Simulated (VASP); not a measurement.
Here is a VASP 6.6.1 calculation.

File INCAR:

```
SYSTEM = CoSi
PREC     = Accurate       ! precision mode
ENCUT    = 520            ! plane-wave cutoff, eV
EDIFF    = 1E-6           ! SCF threshold, eV
ISMEAR   = 0              ! smearing method
SIGMA    = 0.1            ! smearing width, eV
LREAL    = .FALSE.        ! projectors in reciprocal space
LASPH    = .TRUE.         ! aspherical terms in the spheres
NELM     = 80             ! most SCF steps
ALGO     = Normal         ! electronic algorithm
ISIF     = 2              ! what is computed and relaxed
LWAVE    = .FALSE.        ! write WAVECAR
LCHARG   = .FALSE.        ! write CHGCAR
GGA      = PE             ! functional
NBANDS   = 36             ! bands
```

The input KPOINTS:

```
regular mesh
0
G
  8 8 8
  0 0 0
```

File POSCAR:

```
CoSi
1.0
    4.4308490736      0.0000000000      0.0000000000
    0.0000000000      4.4308490736      0.0000000000
    0.0000000000      0.0000000000      4.4308490736
Co Si
4 4
Direct
    0.1450189119      0.1450189119      0.1450189119
    0.3549810881      0.8549810881      0.6450189119
    0.6450189119      0.3549810881      0.8549810881
    0.8549810881      0.6450189119      0.3549810881
    0.8431597104      0.8431597104      0.8431597104
    0.6568402896      0.1568402896      0.3431597104
    0.3431597104      0.6568402896      0.1568402896
    0.1568402896      0.3431597104      0.6568402896
```

Potentials or basis: VASP PAW PBE potentials, release 64 (Co, Si).

Run with:

```sh
$ cat potpaw_PBE.64/Co/POTCAR potpaw_PBE.64/Si/POTCAR > POTCAR
$ mpirun -np 1 vasp_std > vasp.out
```

Question: Predict the largest force.

Answer: 0.004 eV/Å.

Question: Estimate the pressure.

Answer: -0.1 GPa.

Question: What does it give for the band gap on the k mesh?

Answer: Zero (bands 26 and 27 overlap by 0.21 eV).

Forces in eV/Å, atoms in the order of the input:
```
Co   0.001  0.001  0.001
Co  -0.001 -0.001  0.001
Co   0.001 -0.001 -0.001
Co  -0.001  0.001 -0.001
Si   0.002  0.002  0.002
Si  -0.002 -0.002  0.002
Si   0.002 -0.002 -0.002
Si  -0.002  0.002 -0.002
```

Caveat: the run has no spin polarisation. Spin polarisation is off, so any magnetic state and its effect on volume and gap are missing.

The PBE single point behind this (8 atoms in its input) took 87 s (wall time) on one MPI rank of Intel Xeon 6975P-C (Granite Rapids). The host was shared with other jobs.
